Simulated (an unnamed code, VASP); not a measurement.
# Two plane-wave programs on Si4Mo3

```
Si Mo
1.0
    -1.59882    1.59882    9.51621
     1.59882   -1.59882    9.51621
     1.59882    1.59882   -9.51621
Si Mo
4 3
Direct
  0.43105 0.43105 0.00000
  0.56895 0.56895 0.00000
  0.85866 0.85866 0.00000
  0.14134 0.14134 0.00000
  0.00000 0.00000 0.00000
  0.29424 0.29424 0.00000
  0.70576 0.70576 0.00000
```

Alike in both runs: functional PBE; k mesh 14 × 14 × 14; occupations gaussian, width 0.1 eV; no spin polarisation.

The unnamed code relaxed the structure, and its values are those at the end. VASP's run is a single point on that final structure, the one shown.

|  | VASP | unnamed code |
| --- | --- | --- |
| version | VASP 6.6.1 | unnamed code |
| potentials or method | VASP PAW PBE potentials, release 64 (Si, Mo_sv) | scalar-relativistic, plane waves, PAW |
| plane-wave cutoff (eV) | 520 | 420 |
| valence electrons in the cell | 58 | 58 |

The unnamed code gave:

```
gap on the k mesh at the Fermi level (eV) : none
pressure (GPa)                            : 0.0
rms of the force components (eV/Å)        : 0.000
```

Q: What did VASP give for the same quantities?

A: gap on the k mesh at the Fermi level (eV): none; pressure (GPa): 0.2; rms of the force components (eV/Å): 0.004.

A gap of «none» marks a metal or a gap that the smearing closes.

Cost of the runs:

|  | unnamed code | VASP |
| --- | --- | --- |
| wall time | 44 s | not given |
| run on | 3 threads | 1 core |
| processor | Intel Xeon 6975P-C (Granite Rapids) | Intel Xeon 6975P-C (Granite Rapids) |
| launch command | `dft run input.yaml --threads 3 --pin off --max-ram 7680MiB --backend cpu --events-out ev --progress --plain --runs-dir out` | `mpirun -np 1 vasp_std > vasp.out` |

Each run was timed once on a host shared with other jobs, which can slow it. The unnamed code's time covers its whole relaxation, of 4 steps. The unnamed code was a development build.
